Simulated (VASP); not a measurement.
Runs of VASP 6.6.1 on Au. The structure is that of space group P6_3/mmc (No. 194), or close to it. The cells are those of the table. This isn't the form of Au at room conditions, which is fcc.

| cell | gap on the mesh (eV) | pressure (GPa) |
| --- | --- | --- |
| a = 2.838, b = 2.838, c = 9.487 Å, angles 90.0, 90.0, 120.0°, 4 atoms | none | 14.6 |
| a = 2.879, b = 2.879, c = 9.623 Å, angles 90.0, 90.0, 120.0°, 4 atoms | none | 6.2 |
| a = 2.918, b = 2.918, c = 9.755 Å, angles 90.0, 90.0, 120.0°, 4 atoms | none | (a) |
| a = 2.956, b = 2.956, c = 9.883 Å, angles 90.0, 90.0, 120.0°, 4 atoms | none | (b) |
| a = 2.796, b = 2.796, c = 9.348 Å, angles 90.0, 90.0, 120.0°, 4 atoms | none | 25.5 |

Alike in all rows: task single point; level PBE; potentials or basis VASP PAW PBE potentials, release 64 (Au); no spin polarisation; k mesh 16 × 16 × 5; cutoff (eV) 520; smearing fermi-dirac 0.1 eV.

Fill in the values left out.

(a) -0.2; (b) -5.0.

Caveats: spin-orbit coupling is left out, which moves the levels of the heavy elements; the cell stands under pressure (at least some runs); the cell stands under tension (at least some runs).

A k mesh can miss the band edges, and the runs leave out spin-orbit coupling on Au.

A gap of «none» marks levels without a gap at the run's occupations.

Run times: 5 timed runs behind this (PBE single point; inputs of 4 atoms) took 51 to 60 s of wall time each (median 54 s), on one MPI rank of Intel Xeon 6975P-C (Granite Rapids). Launch command: `mpirun -np 1 vasp_std > vasp.out`. The hosts were shared, so the times are rough.
